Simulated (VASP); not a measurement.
The system is TiSi.

```
CELL_PARAMETERS angstrom
3.79895 0.00000 0.00000
0.00000 1.80670 2.13948
0.00000 -1.80670 2.13948
ATOMIC_POSITIONS crystal
Ti 0.00000 0.04484 0.04484
Si 0.50000 0.55666 0.55666
```

```yaml
Program: VASP 6.6.1
Task: relaxation of cell and atoms
Functional: PBEsol
Potentials_or_basis: VASP PAW PBE potentials, release 64 (Ti_sv, Si)
Cutoff: 500 eV
k_mesh: 7 × 9 × 9
Occupations: fermi-dirac, width 0.1 eV
Spin: no spin polarisation
```

At the start: pressure -4.3 GPa; volume 14.68 Å³/atom.

Task: Where does the relaxation end?

Result: Over 12 steps the energy falls by 9.1 meV/atom and the volume is 14.14 Å³/atom (-3.7 %); space group Amm2 (No. 38, to 0.1 Å) before, Cmmm (No. 65, to 0.1 Å).

The path:
| step | energy change (eV) | largest force (eV/Å) | pressure (GPa) | volume (Å³) |
| --- | --- | --- | --- | --- |
| 1 | 0.0000 | 0.0350 | -4.32 | 29.37 |
| 2 | -0.0058 | 0.0540 | 3.90 | 27.72 |
| 3 | -0.0136 | 0.0456 | 0.16 | 28.41 |
| 4 | -0.0159 | 0.0437 | 0.11 | 28.36 |
| 5 | -0.0175 | 0.0410 | 0.10 | 28.29 |
| 6 | -0.0176 | 0.0402 | 0.11 | 28.27 |
| 7 | -0.0178 | 0.0344 | -0.14 | 28.32 |
| 8 | -0.0179 | 0.0270 | -0.44 | 28.37 |
| 9 | -0.0180 | 0.0241 | -0.33 | 28.35 |
| 10 | -0.0182 | 0.0150 | -0.02 | 28.30 |
| 11 | -0.0182 | 0.0133 | 0.04 | 28.28 |
| 12 | -0.0183 | 0.0116 | 0.03 | 28.28 |

Final structure:
```yaml
crystal:
  lattice:
    - [3.79622, 0.00000, 0.00000]
    - [0.00000, 1.79965, 2.06999]
    - [0.00000, -1.79965, 2.06999]
  atoms:
    - { symbol: Ti, position: [0.00000, 0.04958, 0.04958] }
    - { symbol: Si, position: [0.50000, 0.55192, 0.55192] }
```

Caveat: the PAW data sets were made with another functional, which shifts forces and pressure a little.

Run time: the PBEsol cell relaxation behind this (2 atoms in its input) took 2.8 min on one MPI rank of Intel Xeon 8481C. Launch command: `mpirun -np 1 vasp_std > vasp.out`. The host was shared with other jobs, which can slow a run.
